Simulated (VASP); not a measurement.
Write the native input for VASP 6.6.1 that does the following.

| Quantity | Value |
| --- | --- |
| Task | single point |
| Functional | PBE |
| Dispersion | D3(BJ) |
| Potentials or basis | VASP PAW PBE potentials, release 64 (Si, S) |
| Cutoff | 500 eV |
| k mesh | 12 × 12 × 12 |
| Occupations | fermi-dirac, width 0.15 eV |
| Spin | no spin polarisation |
| Dipole correction | no |
| Further INCAR settings | ALGO = Normal; EDIFF = 1e-06; NBANDS = 15 |

The structure of SiS2 lies in POSCAR:

```
SiS2
1.0
    0.0000000000      2.9052000000      2.9052000000
    2.9052000000      0.0000000000      2.9052000000
    2.9052000000      2.9052000000      0.0000000000
Si S
1 2
Direct
    0.0000000000      0.0000000000      0.0000000000
    0.2500000000      0.2500000000      0.2500000000
    0.7500000000      0.7500000000      0.7500000000
```

This cell differs from its parent crystal: volume scaled by 1.000 of the coarse rest volume.

These files were run (other wordings do the same):

INCAR

```
ALGO = Normal
EDIFF = 1E-6
ENCUT = 500
GGA = PE
GGA_COMPAT = False
ISIF = 2
ISMEAR = -1
IVDW = 12
LASPH = True
LCHARG = False
LREAL = False
LWAVE = False
NBANDS = 15
NELM = 120
PREC = Accurate
SIGMA = 0.15
```

KPOINTS

```
k-points
0
Gamma
  12 12 12
```

Potentials or basis: VASP PAW PBE potentials, release 64 (Si, S).

Command:

```console
$ cat potpaw_PBE.64/Si/POTCAR potpaw_PBE.64/S/POTCAR > POTCAR
$ mpirun -np 1 vasp_std > vasp.out
```

It gave:

The pressure is 1.4 GPa. The band gap on the k mesh is zero (band 8 reaches 8.11 eV, above the bottom of band 9 at 5.63 eV) and the dispersion energy per atom is -0.372 eV.

Caveat: pairwise dispersion overbinds metals, which lowers pressure and volume.

It took 24 s on 1 thread of Intel(R) Xeon(R) 6975P-C (Granite Rapids), with other jobs on the host, peak memory 0.2 GiB.
